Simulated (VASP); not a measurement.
PbO: single point with PBEsol

PbO:

```
CELL_PARAMETERS angstrom
2.81616 -2.81616 0.00000
2.81616 2.81616 0.00000
0.00000 0.00000 10.01224
ATOMIC_POSITIONS crystal
Pb 0.75000 0.25000 0.86830
Pb 0.25000 0.75000 0.13170
Pb 0.75000 0.25000 0.36830
Pb 0.25000 0.75000 0.63170
O 0.25000 0.25000 0.25000
O 0.75000 0.75000 0.75000
O 0.25000 0.25000 0.75000
O 0.75000 0.75000 0.25000
```

```
Program                : VASP 6.6.1
Task                   : single point
Functional             : PBEsol
Potentials or basis    : VASP PAW PBE potentials, release 64 (Pb_d, O)
Cutoff                 : 600 eV
k mesh                 : 6 × 6 × 2
Occupations            : gaussian, width 0.1 eV
Spin                   : no spin polarisation
Dipole correction      : no
Further INCAR settings : ALGO = Normal; EDIFF = 1e-06; NBANDS = 50
```

- Pressure: 0.4 GPa
- Largest force: 0.041 eV/Å
- Band gap on the k mesh: 1.18 eV

Forces on the atoms (eV/Å):
```
Pb   0.000  0.000  0.041
Pb   0.000  0.000 -0.041
Pb   0.000  0.000  0.041
Pb   0.000  0.000 -0.041
O    0.000  0.000  0.000
O    0.000  0.000  0.000
O    0.000  0.000  0.000
O    0.000  0.000  0.000
```

Levels at points of the mesh, in eV from the valence-band top:
| k point | band 38 | band 39 | band 40 | band 41 | band 42 | band 43 |
| --- | --- | --- | --- | --- | --- | --- |
| (0.00, 0.00, 0.00) | -1.66 | -0.91 | 0.00 | 1.87 | 2.33 | 3.98 |
| (0.50, 0.00, 0.00) | -1.64 | -0.96 | -0.96 | 3.06 | 3.06 | 3.37 |
| (0.50, 0.50, 0.00) | -1.03 | -1.03 | -1.03 | 1.18 | 1.18 | 3.46 |
| (0.00, 0.00, 0.50) | -1.67 | -0.33 | -0.33 | 1.96 | 1.96 | 4.55 |
| (0.50, 0.00, 0.50) | -1.26 | -1.26 | -1.26 | 3.21 | 3.21 | 3.21 |
| (0.50, 0.50, 0.50) | -1.03 | -1.03 | -1.03 | 2.01 | 2.01 | 2.01 |

It took 5 min on 1 thread of Oxide Virtual Turin-like Processor, on a shared host, peak memory 0.31 GiB.

Caveat: the PAW data sets were made with another functional, which shifts forces and pressure a little; spin-orbit coupling is left out, which moves the levels of the heavy elements. A k mesh can miss the band edges.
